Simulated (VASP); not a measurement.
The system is Mg32Si13Ge3.

```
Mg Si Ge
1.0
    12.66430    0.00000    0.00000
     0.00000   12.66430    0.00000
     0.00000    0.00000   12.66430
Mg Si Ge
64 26 6
Cartesian
  4.7372 1.6015 1.5624
  4.7587 1.6068 7.9169
  4.7566 7.9267 1.5596
  4.7445 7.9269 7.8906
  11.0789 1.5859 1.5801
  11.0445 1.5624 7.9071
  11.0969 7.9224 1.5719
  11.0503 7.9420 7.9228
  1.6082 4.7155 1.5953
  1.5700 4.7928 7.9434
  1.5935 11.0488 1.5820
  1.5848 11.1000 7.9041
  7.9476 4.7739 1.5942
  7.9410 4.7786 7.8938
  7.9191 11.0768 1.6162
  7.9382 11.0694 7.9365
  1.5620 1.5626 4.7406
  1.5714 1.5629 11.0858
  1.6146 7.9454 4.7598
  1.5976 7.9270 11.0718
  7.9422 1.5685 4.7680
  7.9303 1.6047 11.1123
  7.9308 7.9096 4.7179
  7.9088 7.8876 11.0469
  1.6059 1.5896 1.5982
  1.5960 1.5816 7.9014
  1.5648 7.9041 1.5612
  1.6040 7.9228 7.9173
  7.9634 1.5740 1.5942
  7.9178 1.5628 7.9109
  7.9327 7.9340 1.6114
  7.9493 7.9397 7.8933
  4.7820 4.7473 4.7263
  4.7394 4.7495 11.0883
  4.7437 11.0961 4.7414
  4.7502 11.0622 11.1219
  11.0769 4.7487 4.7538
  11.1107 4.7480 11.0490
  11.0493 11.1027 4.7428
  11.0807 11.0992 11.0921
  4.7323 4.8021 1.5744
  4.7672 4.7490 7.9322
  4.7447 11.1188 1.5910
  4.7538 11.0643 7.9197
  11.0739 4.7338 1.5480
  11.0799 4.7775 7.8757
  11.0739 11.0545 1.5503
  11.1275 11.1486 7.8953
  4.7517 1.5840 4.7673
  4.7636 1.6042 11.0790
  4.7166 7.9037 4.7562
  4.6994 7.8718 11.0615
  11.0616 1.5778 4.7465
  11.0801 1.5867 11.0566
  11.1065 7.9085 4.7395
  11.0558 7.9178 11.0961
  1.6275 4.7409 4.7541
  1.5827 4.7753 11.0893
  1.6001 11.0826 4.7351
  1.5965 11.1016 11.1005
  7.9084 4.7505 4.7297
  7.8751 4.7541 11.0792
  7.8858 11.0630 4.7460
  7.9011 11.0989 11.0767
  0.0067 0.0091 12.6585
  0.0140 0.0198 6.3435
  0.0237 6.3451 0.0085
  0.0437 6.3444 6.3129
  6.3286 0.0556 12.6628
  6.3184 12.6541 6.3529
  6.3345 6.2999 12.6044
  6.3236 6.3507 6.3457
  3.1743 3.1794 12.6465
  3.1725 3.1609 6.3456
  3.1478 9.4893 0.0077
  3.1776 9.4841 6.3413
  9.5341 3.1753 0.0111
  9.5200 3.1623 6.3458
  9.5431 9.5387 12.6498
  9.5081 9.4908 6.3496
  3.1652 6.3376 3.1656
  9.5022 0.0075 3.1789
  12.6564 3.1336 3.1530
  0.0258 3.1630 9.4881
  0.0048 9.5195 3.1481
  0.0059 9.4734 9.5071
  6.3070 3.1531 3.1995
  6.3408 3.1291 9.5036
  6.3243 9.4654 3.1464
  6.3046 9.4824 9.5144
  3.1687 12.6477 3.1341
  3.1870 12.6366 9.5221
  3.1839 6.3296 9.5056
  9.5042 12.6159 9.4688
  9.4759 6.3188 3.1850
  9.4804 6.3449 9.5096
```

```yaml
Program: VASP 6.6.1
Task: relaxation of volume and atoms at fixed shape
Functional: PBEsol
Potentials_or_basis: VASP PAW PBE potentials, release 64 (Mg, Si, Ge_d)
Cutoff: 550 eV
k_mesh: 1 × 1 × 1, shifted
Occupations: fermi-dirac, width 0.05 eV
Spin: no spin polarisation
```

At the start: pressure 0.0 GPa; volume 21.16 Å³/atom.

Where does the relaxation end?

Over 8 steps the energy falls by 3.4 meV/atom; space group P2_1 (No. 4, to 0.1 Å) before, P4/mmm (No. 123, to 0.1 Å).

The path:
| step | energy change (eV) | largest force (eV/Å) | pressure (GPa) | volume (Å³) |
| --- | --- | --- | --- | --- |
| 1 | 0.0000 | 0.5297 | 0.03 | 2031.16 |
| 2 | -0.1822 | 0.2946 | -0.04 | 2032.42 |
| 3 | -0.2847 | 0.1489 | -0.10 | 2034.30 |
| 4 | -0.3061 | 0.1088 | 0.03 | 2029.18 |
| 5 | -0.3157 | 0.0599 | 0.21 | 2022.70 |
| 6 | -0.3273 | 0.0434 | 0.00 | 2030.35 |
| 7 | -0.3275 | 0.0452 | -0.03 | 2031.44 |
| 8 | -0.3305 | 0.0243 | -0.02 | 2030.88 |

Final structure:
```yaml
crystal:
  lattice:
    - [12.66373, 0.00000, 0.00000]
    - [0.00000, 12.66373, 0.00000]
    - [0.00000, 0.00000, 12.66373]
  atoms:
    - { symbol: Mg, position: [0.37577, 0.12635, 0.12493] }
    - { symbol: Mg, position: [0.37570, 0.12508, 0.62499] }
    - { symbol: Mg, position: [0.37523, 0.62517, 0.12483] }
    - { symbol: Mg, position: [0.37548, 0.62523, 0.62453] }
    - { symbol: Mg, position: [0.87528, 0.12480, 0.12493] }
    - { symbol: Mg, position: [0.87553, 0.12593, 0.62441] }
    - { symbol: Mg, position: [0.87538, 0.62559, 0.12461] }
    - { symbol: Mg, position: [0.87593, 0.62591, 0.62465] }
    - { symbol: Mg, position: [0.12536, 0.37520, 0.12546] }
    - { symbol: Mg, position: [0.12539, 0.37518, 0.62440] }
    - { symbol: Mg, position: [0.12499, 0.87476, 0.12488] }
    - { symbol: Mg, position: [0.12555, 0.87539, 0.62486] }
    - { symbol: Mg, position: [0.62515, 0.37499, 0.12453] }
    - { symbol: Mg, position: [0.62527, 0.37497, 0.62458] }
    - { symbol: Mg, position: [0.62520, 0.87543, 0.12537] }
    - { symbol: Mg, position: [0.62545, 0.87441, 0.62509] }
    - { symbol: Mg, position: [0.12540, 0.12562, 0.37524] }
    - { symbol: Mg, position: [0.12513, 0.12575, 0.87506] }
    - { symbol: Mg, position: [0.12576, 0.62536, 0.37459] }
    - { symbol: Mg, position: [0.12470, 0.62539, 0.87523] }
    - { symbol: Mg, position: [0.62505, 0.12449, 0.37548] }
    - { symbol: Mg, position: [0.62571, 0.12539, 0.87564] }
    - { symbol: Mg, position: [0.62547, 0.62524, 0.37484] }
    - { symbol: Mg, position: [0.62466, 0.62546, 0.87508] }
    - { symbol: Mg, position: [0.12491, 0.12489, 0.12437] }
    - { symbol: Mg, position: [0.12508, 0.12546, 0.62464] }
    - { symbol: Mg, position: [0.12515, 0.62443, 0.12502] }
    - { symbol: Mg, position: [0.12505, 0.62582, 0.62432] }
    - { symbol: Mg, position: [0.62589, 0.12533, 0.12559] }
    - { symbol: Mg, position: [0.62500, 0.12474, 0.62481] }
    - { symbol: Mg, position: [0.62505, 0.62511, 0.12421] }
    - { symbol: Mg, position: [0.62502, 0.62541, 0.62427] }
    - { symbol: Mg, position: [0.37533, 0.37524, 0.37497] }
    - { symbol: Mg, position: [0.37564, 0.37452, 0.87495] }
    - { symbol: Mg, position: [0.37527, 0.87483, 0.37527] }
    - { symbol: Mg, position: [0.37576, 0.87482, 0.87619] }
    - { symbol: Mg, position: [0.87618, 0.37501, 0.37492] }
    - { symbol: Mg, position: [0.87572, 0.37505, 0.87460] }
    - { symbol: Mg, position: [0.87520, 0.87558, 0.37469] }
    - { symbol: Mg, position: [0.87534, 0.87502, 0.87514] }
    - { symbol: Mg, position: [0.37528, 0.37547, 0.12473] }
    - { symbol: Mg, position: [0.37586, 0.37483, 0.62434] }
    - { symbol: Mg, position: [0.37543, 0.87522, 0.12478] }
    - { symbol: Mg, position: [0.37559, 0.87454, 0.62532] }
    - { symbol: Mg, position: [0.87575, 0.37463, 0.12432] }
    - { symbol: Mg, position: [0.87576, 0.37527, 0.62379] }
    - { symbol: Mg, position: [0.87471, 0.87518, 0.12477] }
    - { symbol: Mg, position: [0.87573, 0.87503, 0.62430] }
    - { symbol: Mg, position: [0.37535, 0.12506, 0.37528] }
    - { symbol: Mg, position: [0.37579, 0.12500, 0.87524] }
    - { symbol: Mg, position: [0.37506, 0.62489, 0.37447] }
    - { symbol: Mg, position: [0.37483, 0.62464, 0.87496] }
    - { symbol: Mg, position: [0.87474, 0.12504, 0.37462] }
    - { symbol: Mg, position: [0.87561, 0.12537, 0.87472] }
    - { symbol: Mg, position: [0.87561, 0.62537, 0.37504] }
    - { symbol: Mg, position: [0.87498, 0.62543, 0.87516] }
    - { symbol: Mg, position: [0.12561, 0.37516, 0.37484] }
    - { symbol: Mg, position: [0.12489, 0.37475, 0.87515] }
    - { symbol: Mg, position: [0.12452, 0.87502, 0.37492] }
    - { symbol: Mg, position: [0.12501, 0.87462, 0.87532] }
    - { symbol: Mg, position: [0.62513, 0.37452, 0.37480] }
    - { symbol: Mg, position: [0.62523, 0.37473, 0.87489] }
    - { symbol: Mg, position: [0.62468, 0.87460, 0.37491] }
    - { symbol: Mg, position: [0.62452, 0.87509, 0.87543] }
    - { symbol: Si, position: [0.00021, 0.00005, 0.99974] }
    - { symbol: Si, position: [0.00031, 0.00039, 0.49982] }
    - { symbol: Si, position: [0.00029, 0.50011, 0.99969] }
    - { symbol: Si, position: [0.00074, 0.50054, 0.49966] }
    - { symbol: Si, position: [0.50053, 0.00066, 0.00045] }
    - { symbol: Si, position: [0.50014, 0.99967, 0.50027] }
    - { symbol: Si, position: [0.50019, 0.50001, 0.99980] }
    - { symbol: Si, position: [0.50041, 0.50020, 0.49954] }
    - { symbol: Si, position: [0.25012, 0.25028, 0.99996] }
    - { symbol: Si, position: [0.25066, 0.25025, 0.50002] }
    - { symbol: Si, position: [0.25006, 0.74991, 0.00013] }
    - { symbol: Si, position: [0.25028, 0.75037, 0.49991] }
    - { symbol: Si, position: [0.75071, 0.25020, 0.99989] }
    - { symbol: Si, position: [0.75004, 0.25017, 0.49966] }
    - { symbol: Si, position: [0.74989, 0.75032, 0.99974] }
    - { symbol: Si, position: [0.75048, 0.75035, 0.49969] }
    - { symbol: Si, position: [0.25040, 0.49988, 0.24986] }
    - { symbol: Si, position: [0.75001, 0.99993, 0.25011] }
    - { symbol: Si, position: [0.00049, 0.24992, 0.24994] }
    - { symbol: Si, position: [0.00036, 0.25029, 0.74944] }
    - { symbol: Si, position: [0.00016, 0.75011, 0.24965] }
    - { symbol: Si, position: [0.00038, 0.75055, 0.75005] }
    - { symbol: Si, position: [0.50037, 0.25021, 0.25003] }
    - { symbol: Si, position: [0.50049, 0.25001, 0.74982] }
    - { symbol: Si, position: [0.50003, 0.74989, 0.24978] }
    - { symbol: Si, position: [0.50002, 0.74989, 0.75014] }
    - { symbol: Ge, position: [0.25037, 0.00034, 0.24977] }
    - { symbol: Ge, position: [0.25037, 0.00009, 0.75042] }
    - { symbol: Ge, position: [0.25004, 0.50000, 0.74968] }
    - { symbol: Ge, position: [0.75034, 0.99999, 0.74993] }
    - { symbol: Ge, position: [0.75058, 0.49995, 0.24970] }
    - { symbol: Ge, position: [0.75034, 0.50043, 0.74948] }
```

Caveat: the PAW data sets were made with another functional, which shifts forces and pressure a little.

Time and hardware: the PBEsol cell relaxation behind this (96 atoms in its input) took 20 min (wall time) on 4 MPI ranks of Intel Xeon 6975P-C (Granite Rapids). Launch command: `mpirun -np 4 vasp_std > vasp.out`. The host was shared, so the time is rough.
